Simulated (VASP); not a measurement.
# Ga3Mo (P6/mmm) in VASP: single point with PBE

Aim: the single point of Ga3Mo with PBE.

Program: VASP 6.6.1. These are calculated values, not measurements. Logs are shortened: lines on timing, memory, paths and dates and some standing lists are left out, and cuts for length are marked.

## (1) The cell of the first run

It takes space group P6/mmm (No. 191, hexagonal). Conventional cell: a = 5.284 Å, b = 5.284 Å, c = 2.989 Å, α = 90.00°, β = 90.00°, γ = 120.00°. Within 3.5 Å of Ga (site symmetry mmm) lie 2 Mo at 2.64 Å and 6 Ga at 2.64 to 2.99 Å. Within 3.5 Å of Mo (site symmetry 6/mmm) lie 6 Ga at 2.64 Å and 2 Mo at 2.99 Å.

The cell was generated, and may not be a known phase.

## (2) Single point, PBE

Input file INCAR:

```
SYSTEM = Ga3Mo
PREC = Accurate
ENCUT = 500
EDIFF = 1E-6
ISMEAR = 0
SIGMA = 0.2
LREAL = .FALSE.
LASPH = .TRUE.
NELM = 120
ALGO = Normal
ISIF = 2
LWAVE = .FALSE.
LCHARG = .FALSE.
GGA = PE
NBANDS = 34
GGA_COMPAT = .FALSE.
```

Input file KPOINTS:

```
regular mesh
0
G
  5 5 4
  0 0 0
```

Input file POSCAR:

```
Ga3Mo
1.0
    5.2837510755      0.0000000035      0.0000000000
   -2.6418755408      4.5758626570      0.0000000000
    0.0000000000      0.0000000000      2.9892967671
Ga Mo
3 1
Direct
    0.5000000000      0.0000000000      0.5000000000
    0.0000000000      0.5000000000      0.5000000000
    0.5000000000      0.5000000000      0.5000000000
    0.0000000000      0.0000000000      0.5000000000
```

Potentials or basis: VASP PAW PBE potentials, release 64 (Ga_d, Mo_sv).

Run with:

```sh
$ cat potpaw_PBE.64/Ga_d/POTCAR potpaw_PBE.64/Mo_sv/POTCAR > POTCAR
$ mpirun -np 1 vasp_std > vasp.out
```

OUTCAR:

```text
SYSTEM = Ga3Mo
   PREC = Accurate
   ENCUT = 500
   EDIFF = 1E-6
   ISMEAR = 0
   LREAL = .FALSE.
   LASPH = .TRUE.
   NELM = 120
   ISIF = 2
   GGA = PE

 ion  position               nearest neighbor table
   1  0.500  0.000  0.500-   4 2.64   4 2.64   2 2.64   2 2.64   3 2.64   3 2.64
   2  0.000  0.500  0.500-   3 2.64   3 2.64   1 2.64   1 2.64   4 2.64   4 2.64
   3  0.500  0.500  0.500-   2 2.64   2 2.64   4 2.64   4 2.64   1 2.64   1 2.64
   4  0.000  0.000  0.500-   1 2.64   1 2.64   3 2.64   3 2.64   2 2.64   2 2.64

  LATTYP: Found a hexagonal cell.
 ALAT       =     5.2837510755
 C/A-ratio  =     0.5657527625

  Lattice vectors:

 A1 = (   5.2837510755,   0.0000000035,   0.0000000000)
 A2 = (  -2.6418755408,   4.5758626570,   0.0000000000)
 A3 = (   0.0000000000,   0.0000000000,   2.9892967671)

Analysis of symmetry for initial positions (statically):
=====================================================================
 Subroutine PRICEL returns:
 Original cell was already a primitive cell.

 Routine SETGRP: Setting up the symmetry group for a
 hexagonal supercell.

 Subroutine GETGRP returns: Found 24 space group operations
 (whereof 24 operations were pure point group operations)
 out of a pool of 24 trial point group operations.

The static configuration has the point symmetry D_6h.

Analysis of symmetry for dynamics (positions and initial velocities):
=====================================================================
 Subroutine PRICEL returns:
 Original cell was already a primitive cell.

 Routine SETGRP: Setting up the symmetry group for a
 hexagonal supercell.

 Subroutine GETGRP returns: Found 24 space group operations
 (whereof 24 operations were pure point group operations)
 out of a pool of 24 trial point group operations.

The dynamic configuration has the point symmetry D_6h.

 Subroutine INISYM returns: Found 24 space group operations
 (whereof 24 operations are pure point group operations),
 and found     1 'primitive' translations

----------------------------------------------------------------------------------------

                                     Primitive cell

  volume of cell :      72.2744

  direct lattice vectors                    reciprocal lattice vectors
     5.283751075  0.000000003  0.000000000     0.189259484  0.109269014  0.000000000
    -2.641875541  4.575862657  0.000000000    -0.000000000  0.218538028  0.000000000
     0.000000000  0.000000000  2.989296767     0.000000000  0.000000000  0.334526840

  length of vectors
     5.283751075  5.283751076  2.989296767     0.218538028  0.218538028  0.334526840

  position of ions in fractional coordinates (direct lattice)
     0.500000000  0.000000000  0.500000000
     0.000000000  0.500000000  0.500000000
     0.500000000  0.500000000  0.500000000
     0.000000000  0.000000000  0.500000000

  ion indices of the primitive-cell ions
   primitive index   ion index
                 1           1
                 2           2
                 3           3
                 4           4

----------------------------------------------------------------------------------------

 KPOINTS: regular mesh

Automatic generation of k-mesh.
 Grid dimensions read from file:
 generate k-points for:    5    5    4

 Generating k-lattice:

  Cartesian coordinates                     Fractional coordinates (reciprocal lattice)
     0.037851897  0.021853803  0.000000000     0.200000000  0.000000000  0.000000000
    -0.000000000  0.043707606  0.000000000     0.000000000  0.200000000  0.000000000
     0.000000000  0.000000000  0.083631710     0.000000000  0.000000000  0.250000000

  Length of vectors
     0.043707606  0.043707606  0.083631710

  Shift w.r.t. Gamma in fractional coordinates (k-lattice)
     0.000000000  0.000000000  0.000000000

 Subroutine IBZKPT returns following result:
 ===========================================

 Found     15 irreducible k-points:

 Following reciprocal coordinates:
            Coordinates               Weight
  0.000000  0.000000  0.000000      1.000000
  0.200000  0.000000  0.000000      6.000000
  0.400000  0.000000  0.000000      6.000000
  0.200000  0.200000  0.000000      6.000000
  0.400000  0.200000  0.000000      6.000000
  0.000000  0.000000  0.250000      2.000000
  0.200000  0.000000  0.250000     12.000000
  0.400000  0.000000  0.250000     12.000000
  0.200000  0.200000  0.250000     12.000000
  0.400000  0.200000  0.250000     12.000000
  0.000000  0.000000  0.500000      1.000000
  0.200000  0.000000  0.500000      6.000000
  0.400000  0.000000  0.500000      6.000000
  0.200000  0.200000  0.500000      6.000000
  0.400000  0.200000  0.500000      6.000000
   k-points           NKPTS =     15   k-points in BZ     NKDIM =     15   number of bands    NBANDS=     34
   number of dos      NEDOS =    301   number of ions     NIONS =      4
   total plane-waves  NPLWV =  38400
   dimension x,y,z NGX =    40 NGY =   40 NGZ =   24
   dimension x,y,z NGXF=    80 NGYF=   80 NGZF=   48
   ions per type =               3   1
   NGX,Y,Z   is equivalent  to a cutoff of  12.59, 12.59, 13.35 a.u.
   NGXF,Y,Z  is equivalent  to a cutoff of  25.17, 25.17, 26.69 a.u.
 SYSTEM =  Ga3Mo
   PREC   = accura    normal or accurate (medium, high low for compatibility)
   ISTART =      0    job   : 0-new  1-cont  2-samecut
   ICHARG =      2    charge: 1-file 2-atom 10-const
   ISPIN  =      1    spin polarized calculation?
   LNONCOLLINEAR =      F non collinear calculations
   LSORBIT =      F    spin-orbit coupling
   LASPH  =      T    aspherical Exc in radial PAW
   ENCUT  =  500.0 eV  36.75 Ry    6.06 a.u.   9.63  9.63  5.45*2*pi/ulx,y,z
   NELM   =    120;   NELMIN=  2; NELMDL= -5     # of ELM steps
   EDIFF  = 0.1E-05   stopping-criterion for ELM
   LREAL  =      F    real-space projection
   EDIFFG = 0.1E-04   stopping-criterion for IOM
   NSW    =      0    number of steps for IOM
   IBRION =     -1    ionic relax: 0-MD 1-quasi-New 2-CG
   NFREE  =      0    steps in history (QN), initial steepest desc. (CG)
   ISIF   =      2    stress and relaxation
   ISYM   =      2    0-nonsym 1-usesym 2-fastsym
   POTIM  = 0.5000    time-step for ionic-motion
   TEBEG  =    0.0;   TEEND  =   0.0 temperature during run
   PSTRESS=    0.0 pullay stress
   NELECT =      53.0000    total number of electrons
   NUPDOWN=      -1.0000    fix difference up-down
   EMIN   =  10.00;   EMAX   =-10.00  energy-range for DOS
   EFERMI =   0.00;   METHOD = LEGACY
   ISMEAR =     0;   SIGMA  =   0.20  broadening in eV -4-tet -1-fermi 0-gaus
   EFERMI_NEDOS =   21; number of points for ismear=-14 and -15
   IALGO  =     38    algorithm
   IMIX   =      4    mixing-type and parameters
     AMIX     =   0.40;   BMIX     =  1.00
     AMIX_MAG =   1.60;   BMIX_MAG =  1.00
  volume/ion in A,a.u.               =      18.07       121.93
  Fermi-wavevector in a.u.,A,eV,Ry     =   1.476291  2.789786 29.653019  2.179435
  Thomas-Fermi vector in A             =   2.590836
   LORBIT       =      0    0 simple, 1 ext, 2 COOP (PROOUT), +10 PAW based schemes
   GGA     = PE    functional components
   LHFCALC =     F    Hartree Fock is set to
   AEXX    =    0.0000 exact exchange contribution
   IVDW    =     0    specifies the selected vdW correction
   LEPSILON=     F    determine dielectric tensor
   LRPA    =     F    only Hartree local field effects (RPA)
 non-spin polarized calculation
 Gauss-broadening in eV      SIGMA  =   0.20
  energy-cutoff  :      500.00
  volume of cell :       72.27
 maximum number of plane-waves:      1858
 NGX is ok and might be reduce to    40

 number of electron      53.0000002 magnetization

 Free energy of the ion-electron system (eV)
  ---------------------------------------------------
  ext. energy  EPLUGINS =         0.00000000
  ---------------------------------------------------
  free energy    TOTEN  =       -18.72215880 eV

  energy without entropy =      -18.67114257  energy(sigma->0) =      -18.69665069

 E-fermi :   6.7991     XC(G=0): -11.4681

 val. band max:        6.7893526905   @ k =   0.4000   0.0000   0.2500
 cond. band min:       7.0341476949   @ k =   0.4000   0.0000   0.0000
 fundamental gap:      0.2447950044
 Fermi energy:         6.7991246900

 k-point     1 :       0.0000    0.0000    0.0000
  band No.  band energies     occupation
      1     -53.8625      2.00000
      2     -28.0368      2.00000
      3     -28.0368      2.00000
      4     -27.6209      2.00000
      5      -8.4855      2.00000
      6      -8.3148      2.00000
[... 26 lines left out ...]
     33      15.3703      0.00000
     34      16.7875      0.00000

 k-point     2 :       0.2000    0.0000    0.0000
  band No.  band energies     occupation
      1     -53.8625      2.00000
      2     -28.0385      2.00000
      3     -28.0374      2.00000
      4     -27.6210      2.00000
      5      -8.4443      2.00000
      6      -8.2978      2.00000
[... 26 lines left out ...]
     33      14.8925      0.00000
     34      15.1664      0.00000

 k-point     3 :       0.4000    0.0000    0.0000
  band No.  band energies     occupation
      1     -53.8625      2.00000
      2     -28.0414      2.00000
      3     -28.0383      2.00000
      4     -27.6210      2.00000
      5      -8.3766      2.00000
      6      -8.2340      2.00000
[... 26 lines left out ...]
     33      13.8848      0.00000
     34      14.2643      0.00000
[... 371 lines left out ...]
 k-point    14 :       0.2000    0.2000    0.5000
  band No.  band energies     occupation
      1     -53.8259      2.00000
      2     -28.0126      2.00000
      3     -27.9985      2.00000
      4     -27.9967      2.00000
      5      -8.3084      2.00000
      6      -8.2514      2.00000
[... 26 lines left out ...]
     33      11.9134      0.00000
     34      13.1544      0.00000

 k-point    15 :       0.4000    0.2000    0.5000
  band No.  band energies     occupation
      1     -53.8259      2.00000
      2     -28.0126      2.00000
      3     -27.9994      2.00000
      4     -27.9976      2.00000
      5      -8.2516      2.00000
      6      -8.2090      2.00000
[... 26 lines left out ...]
     33      11.8406      0.00000
     34      12.3959      0.00000

------------------------ aborting loop because EDIFF is reached ----------------------------------------

  FORCE on cell =-STRESS in cart. coord.  units (eV):
  Direction    XX          YY          ZZ          XY          YZ          ZX
  --------------------------------------------------------------------------------------
  -------------------------------------------------------------------------------------
  Total        0.2181443      0.2181443      0.0294442     -0.0000000     -0.0000000     -0.0000000
  in kB        4.8358203      4.8358203      0.6527185     -0.0000000     -0.0000000     -0.0000000
  external PRESSURE =       3.4414530 kB  Pullay stress =       0.0000000 kB

 VOLUME and BASIS-vectors are now :
 -----------------------------------------------------------------------------
  energy-cutoff  :      500.00
  volume of cell :       72.27
      direct lattice vectors                 reciprocal lattice vectors
     5.283751075  0.000000003  0.000000000     0.189259484  0.109269014  0.000000000
    -2.641875541  4.575862657  0.000000000    -0.000000000  0.218538028  0.000000000
     0.000000000  0.000000000  2.989296767     0.000000000  0.000000000  0.334526840

 POSITION                                       TOTAL-FORCE (eV/Angst)
 -----------------------------------------------------------------------------------
      2.64188      0.00000      1.49465        -0.000000      0.000000      0.000000
     -1.32094      2.28793      1.49465        -0.000000      0.000000      0.000000
      1.32094      2.28793      1.49465         0.000000      0.000000      0.000000
      0.00000      0.00000      1.49465        -0.000000      0.000000      0.000000
 -----------------------------------------------------------------------------------
    total drift:                               -0.000000      0.000000     -0.000000

  FREE ENERGIE OF THE ION-ELECTRON SYSTEM (eV)
  ---------------------------------------------------
  free  energy   TOTEN  =       -18.7221587972 eV

  energy  without entropy=      -18.6711425736  energy(sigma->0) =      -18.69665069
```

It took 23 s on 1 thread of Intel Xeon 8481C, shared host; peak memory 0.2 GiB.

What came out:

```
Free energy            : -18.7222 eV
Pressure               : 0.3 GPa
Band gap on the k mesh : zero (an odd number of electrons rules out a gap without spin polarisation)
```

Levels at points of the mesh, in eV from the Fermi level:
| k point | band 23 | band 24 | band 25 | band 26 | band 27 | band 28 | band 29 | band 30 | band 31 | band 32 |
| --- | --- | --- | --- | --- | --- | --- | --- | --- | --- | --- |
| (0.00, 0.00, 0.00) | -4.06 | -2.07 | -2.07 | -2.03 | 1.37 | 1.37 | 2.01 | 2.01 | 2.78 | 5.48 |
| (0.00, 0.00, 0.50) | -2.78 | -1.93 | -1.46 | -1.46 | 0.41 | 0.41 | 1.02 | 1.02 | 2.61 | 3.67 |

Caveat: the k points lie up to 0.53 Å⁻¹ apart, too coarse for converged energies and pressures of a metal.

The gap in the log of VASP goes by the Fermi energy; the results here count the filled bands.